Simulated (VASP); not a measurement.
Here is a VASP 6.6.1 calculation.

Contents of INCAR:

```
PREC = Accurate ; ENCUT = 520
EDIFF = 1E-6 ; ISMEAR = 0
SIGMA = 0.1 ; LREAL = False
LASPH = True ; NELM = 60
ALGO = Fast ; ISIF = 2
LWAVE = False ; LCHARG = False
GGA = PS ; NBANDS = 40
```

Contents of KPOINTS:

```
Automatic mesh
0
Gamma
  21 21 4
```

Contents of POSCAR:

```
Mn
1.0
    2.4502324996      0.0000000000      0.0000000000
   -1.2251162498      2.1219635898      0.0000000000
    0.0000000000      0.0000000000      9.9403042811
Mn
5
Direct
    0.0000000000      0.0000000000     -0.0005343169
    0.3333333333      0.6666666667      0.2000000000
    0.6666666667      0.3333333333      0.4005343169
    0.0000000000      0.0000000000      0.6007294135
    0.6666666667      0.3333333333      0.7992705865
```

Potentials or basis: VASP PAW PBE potentials, release 64 (Mn_pv).

Run with:

```sh
$ cat potpaw_PBE.64/Mn_pv/POTCAR > POTCAR
$ mpirun -np 1 vasp_std > vasp.out
```

(1) What does it give for the pressure?

(2) Estimate the band gap on the k mesh.

(3) What does it give for the largest force?

Answers

(1) -0.1 GPa.

(2) zero (an odd number of electrons rules out a gap without spin polarisation).

(3) 0.004 eV/Å.

Caveat: the PAW data sets were made with another functional, which shifts forces and pressure a little; the run has no spin polarisation.

The PBEsol single point behind this (5 atoms in its input) took 7.4 min of wall time on one MPI rank of Intel Xeon 8259CL. The host was shared with other jobs.
